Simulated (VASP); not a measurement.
Runs of VASP 6.6.1 on Li2O. The structure is that of space group Fm-3m (No. 225), or close to it. The cells are those of the table. 

```csv
task,level,cell,cutoff (eV),smearing,gap on the mesh (eV),pressure (GPa)
single point,r2SCAN,"a = 3.271 Å, angles 60.0°, 3 atoms",830,fermi-dirac 0.02 eV,(a),-2.9
single point,PBE,"a = 3.204 Å, angles 60.0°, 3 atoms",750,gaussian 0.02 eV,5.09,(b)
single point,PBE,"a = 3.304 Å, angles 60.0°, 3 atoms",750,gaussian 0.02 eV,4.91,(c)
relaxation of cell and atoms,PBE,"relaxed from a = 3.260 Å, angles 60.0°, 3 atoms",750,gaussian 0.02 eV,4.98,0.0
single point,PBE,"a = 3.335 Å, angles 60.0°, 3 atoms",750,gaussian 0.02 eV,4.82,-4.5
```

Alike in all rows: potentials or basis VASP PAW PBE potentials, release 64 (Li_sv, O); no spin polarisation; k mesh 8 × 8 × 8.

Problem. Estimate the missing entries.

Solution. (a) 5.66; (b) 5.3; (c) -2.6.

Caveats: the PAW data sets were made with another functional, which shifts forces and pressure a little (at least some runs); the cell stands under pressure (at least some runs); the cell stands under tension (at least some runs).

A k mesh can miss the band edges.

Time and hardware: 5 timed runs behind this (inputs of 3 atoms) needed 21 s to 2 min of wall time each (median 28 s), on one MPI rank of AMD EPYC 7R13 (Zen 3) or Intel Xeon Platinum 8375C (Ice Lake). The hosts were shared with other jobs.
